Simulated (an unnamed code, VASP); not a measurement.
One calculation of SiSn4, two programs

```
Si Sn
1.0
     0.00000    4.11900    4.11900
     4.11900    0.00000    4.11900
     4.11900    4.11900    0.00000
Si Sn
1 4
Direct
  0.25000 0.25000 0.25000
  0.87326 0.87326 0.87326
  0.87326 0.87326 0.38023
  0.87326 0.38023 0.87326
  0.38023 0.87326 0.87326
```

Alike in both runs: task relaxation of cell and atoms; functional PBE; k mesh 4 × 4 × 4; occupations gaussian, width 0.1 eV; no spin polarisation.

```csv
,VASP,unnamed code
version,VASP 6.6.1,unnamed code
potentials or method,"VASP PAW PBE potentials, release 64 (Si, Sn_d), cutoff 600 eV","scalar-relativistic, plane waves, PAW"
valence electrons in the cell,60,60
```

The unnamed code gave:

| Property | Result |
| --- | --- |
| gap on the k mesh at the Fermi level, each at its own relaxed structure (eV) | none |
| relaxed volume (Å³/atom) | 32.73 |
| relaxed cell length with the largest relative difference (Å) | 6.140 |

What did VASP give for the same quantities?

gap on the k mesh at the Fermi level, each at its own relaxed structure (eV): none; relaxed volume (Å³/atom): 32.65; relaxed cell length with the largest relative difference (Å): 6.134.

A gap of «none» marks a metal or a gap that the smearing closes.

Noted on VASP's run: the volume moved by over 15 %.

How long it took:

|  | VASP | unnamed code |
| --- | --- | --- |
| wall time | not given | 14 s |
| run on | 1 core | 1 thread |
| processor | Intel Xeon Platinum 8488C (Sapphire Rapids) | Intel Xeon Platinum 8488C (Sapphire Rapids) |
| launch command | `mpirun -np 1 vasp_std > vasp.out` | `dft run input.yaml --threads 1 --pin off --max-ram 2560MiB --backend cpu --events-out ev --progress --plain --runs-dir out` |

Each time is that of a single run on a shared host, so it is rough. The unnamed code's time covers its whole relaxation, of 5 steps. The unnamed code was a development build.
